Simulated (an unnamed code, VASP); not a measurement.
**W: VASP beside the unnamed code**

The input INCAR:

```
PREC = Accurate ; ENCUT = 520
EDIFF = 1E-6 ; ISMEAR = 1
SIGMA = 0.2 ; LREAL = False
LASPH = True ; NELM = 80
ALGO = Normal ; ISIF = 2
LWAVE = False ; LCHARG = True
GGA = CA ; LELF = True
LVHAR = True ; NBANDS = 13
```

File KPOINTS:

```
Automatic mesh
0
Gamma
  14 14 14
```

Contents of POSCAR:

```
W
1.0
   -1.5676867250      1.5676867250      1.5676867250
    1.5676867250     -1.5676867250      1.5676867250
    1.5676867250      1.5676867250     -1.5676867250
W
1
Direct
    0.0000000000      0.0000000000      0.0000000000
```

Input for the unnamed code:

```yaml
crystal:
  lattice:
    - [-1.567686725, 1.567686725, 1.567686725]
    - [1.567686725, -1.567686725, 1.567686725]
    - [1.567686725, 1.567686725, -1.567686725]
  atoms:
    - { symbol: W, position: [0.0, 0.0, 0.0] }
hamiltonian:
  xc: lda
  pseudopotentials:
    kind: paw
    paw:
      W: "pseudopotentials/W.paw"
basis:
  ecutwfc: 420
  fft_grid_basis: typed
kpoints:
  mp_grid: { grid: [14, 14, 14], shift: [0, 0, 0] }
magnetization:
  spin_polarized: false
scf:
  occupations: { method: methfessel_paxton, width: 0.2 }
  lower_state_search: "off"
output:
  stress: true
```

Alike in both runs: task single point; functional LDA; k mesh 14 × 14 × 14; occupations methfessel-paxton of order 1, width 0.2 eV; no spin polarisation.

```csv
,VASP,unnamed code
version,VASP 6.6.1,unnamed code
potentials or method,"VASP PAW LDA potentials, release 64 (W_sv), cutoff 520 eV","plane waves (420 eV) with PAW, scalar-relativistic"
valence electrons in the cell,14,14
```

```tsv
	VASP	unnamed code	unnamed code less VASP
pressure (GPa)	1.9	0.0	-1.90
```

LDA's correlation is that of Perdew and Zunger in VASP and of Perdew and Wang (1992) in the unnamed code.

Neither program's run includes spin-orbit coupling.

Cost of the runs:

- unnamed code: 0.52 s of wall time on 2 threads of an Arm Neoverse V2, started by `dft run input.yaml --threads 2 --pin off --max-ram 5120MiB --backend cpu --events-out ev --progress --plain --runs-dir out`.

Each time is that of a single run on a shared host, so it is rough. A run may also have computed things that aren't shown. The unnamed code was a development build.
